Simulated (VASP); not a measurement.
# Ti: single point with PBEsol

Crystal: Ti.

```
Ti
1.0
     4.43360    0.00000    0.00000
    -2.21680    3.83961    0.00000
     0.00000    0.00000    3.13410
Ti
3
Direct
  0.00000 0.00000 0.00000
  0.33333 0.66667 0.50000
  0.66667 0.33333 0.50000
```

This isn't the form of Ti at room conditions, which is hcp.

- Program: VASP 6.6.1
- Task: single point
- Functional: PBEsol
- Potentials or basis: VASP PAW PBE potentials, release 64 (Ti_sv)
- Cutoff: 550 eV
- k mesh: 12 × 12 × 14
- Occupations: gaussian, width 0.15 eV
- Spin: no spin polarisation
- Dipole correction: no
- Second try: not_converged
- Further INCAR settings: ALGO = All; EDIFF = 1e-06; NBANDS = 25

- Pressure: -7.7 GPa
- Band gap on the k mesh: zero (bands 18 and 19 overlap by 0.55 eV)

Stress tensor (GPa, compression positive):
```
 -1.77   0.00   0.00
  0.00  -1.77   0.00
  0.00   0.00 -19.44
```

Levels at points of the mesh, in eV from the Fermi level:
| k point | band 14 | band 15 | band 16 | band 17 | band 18 | band 19 | band 20 | band 21 | band 22 | band 23 |
| --- | --- | --- | --- | --- | --- | --- | --- | --- | --- | --- |
| (0.00, 0.00, 0.00) | -2.03 | -0.54 | -0.54 | -0.42 | -0.42 | 0.66 | 1.07 | 1.08 | 1.17 | 1.17 |
| (0.50, 0.00, 0.00) | -3.34 | -2.50 | -0.43 | -0.15 | -0.10 | 0.05 | 0.33 | 1.02 | 1.10 | 1.23 |
| (0.00, 0.00, 0.50) | -2.34 | -1.96 | -1.96 | -1.57 | -1.57 | 1.05 | 1.05 | 1.45 | 1.45 | 2.87 |
| (0.50, 0.00, 0.50) | -2.13 | -1.47 | -1.16 | -1.12 | -0.82 | 0.45 | 0.57 | 0.60 | 0.89 | 2.08 |

Run time: 55 s on 4 MPI ranks on Intel(R) Xeon(R) 6975P-C (Granite Rapids), on a shared host, peak memory 0.47 GiB a rank.

Caveat: the stress differs along the axes, from -19 to -2 GPa; the PAW data sets were made with another functional, which shifts forces and pressure a little.
